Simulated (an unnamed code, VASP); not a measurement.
## LaAgS2: VASP beside the unnamed code

```
Ag La S
1.0
     4.52686    0.00000    0.00000
     0.00000    4.52686    0.00000
     0.00000    0.00000    9.04964
Ag La S
2 2 4
Direct
  0.75000 0.25000 0.00000
  0.25000 0.75000 0.00000
  0.25000 0.25000 0.67809
  0.75000 0.75000 0.32191
  0.25000 0.25000 0.16317
  0.75000 0.75000 0.83683
  0.75000 0.25000 0.50000
  0.25000 0.75000 0.50000
```

Alike in both runs: functional PBE; k mesh 5 × 5 × 2; occupations gaussian, width 0.05 eV; no spin polarisation.

The unnamed code relaxed the structure, and its values are those at the end. VASP's run is a single point on that final structure, the one shown.

```csv
,VASP,unnamed code
version,VASP 6.6.1,unnamed code
potentials or method,"VASP PAW PBE potentials, release 64 (Ag, La, S)",PAW plane waves
plane-wave cutoff (eV),520,420
valence electrons in the cell,68,84
```

VASP gave:

| Item | Value |
| --- | --- |
| gap on the k mesh at the Fermi level (eV) | 1.15 |
| pressure (GPa) | -0.1 |
| rms of the force components (eV/Å) | 0.005 |

Problem. Which values does the unnamed code return?

Solution. gap on the k mesh at the Fermi level (eV): 1.15; pressure (GPa): 0.0; rms of the force components (eV/Å): 0.002.

With one functional, cell and mesh, what is left measures potentials, basis and numerics. VASP's potentials hold 68 valence electrons a cell and the unnamed code's 84, so a difference there can come from the potentials and not from the codes.

Spin-orbit coupling is off throughout.

How long it took:

- unnamed code: 188 s of wall time on 1 thread of an Arm Neoverse V2, started by `dft run input.yaml --threads 1 --pin off --max-ram 2560MiB --backend cpu --events-out ev --progress --plain --runs-dir out`.

Each run was timed once on a shared host, so it is rough. The unnamed code's time covers its whole relaxation, of 20 steps. The unnamed code was a development build.
